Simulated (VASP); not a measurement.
Input of a VASP 6.6.1 run:

Contents of INCAR:

```
SYSTEM = Ti6N
PREC = Accurate
ENCUT = 520
EDIFF = 1E-6
ISMEAR = 0
SIGMA = 0.1
LREAL = .FALSE.
LASPH = .TRUE.
NELM = 120
ALGO = Normal
ISIF = 2
LWAVE = .FALSE.
LCHARG = .TRUE.
LDIPOL = .TRUE.
IDIPOL = 3
DIPOL = 0.5 0.5 0.331
GGA = PE
LELF = .TRUE.
LVHAR = .TRUE.
LVACPOTAV = .TRUE.
NBANDS = 48
GGA_COMPAT = .FALSE.
NELMDL = -8
```

Contents of KPOINTS:

```
Automatic mesh
0
G
  6 6 1
  0 0 0
```

The input POSCAR:

```
Ti6N
1.0
    4.6037402187      0.0000000000      0.0000000000
   -2.3018701094      3.9869559818      0.0000000000
    0.0000000000      0.0000000000     19.9968206855
Ti N
6 1
Direct
    0.6666666667      0.3333333333      0.2000317982
    0.3333333333      0.6666666667      0.2470259955
    0.0000000000      0.0000000000      0.2940201928
    0.6666666667      0.3333333333      0.3353091040
    0.3333333333      0.6666666667      0.3717707029
    0.0000000000      0.0000000000      0.4249085802
    0.1111111111      0.4444444444      0.4464261465
```

Potentials or basis: VASP PAW PBE potentials, release 64 (Ti_sv, N).

Launch:

```sh
$ cat potpaw_PBE.64/Ti_sv/POTCAR potpaw_PBE.64/N/POTCAR > POTCAR
$ mpirun -np 1 vasp_std > vasp.out
```

Estimate the band gap on the k mesh.

zero (an odd number of electrons rules out a gap without spin polarisation).

Predict the largest force.

1.162 eV/Å.

Forces on the atoms (eV/Å):
```
Ti   0.042  0.059  0.186
Ti  -0.064 -0.105  0.054
Ti   0.048 -0.149 -1.062
Ti   0.253  0.114 -0.167
Ti   0.233  0.108 -0.035
Ti   0.041  0.639  0.970
N   -0.553 -0.665  0.055
```

Run time: the PBE single point behind this (7 atoms in its input) took 33 min of wall time on one MPI rank of virtual AMD Turin. The host was shared, so the time is rough.
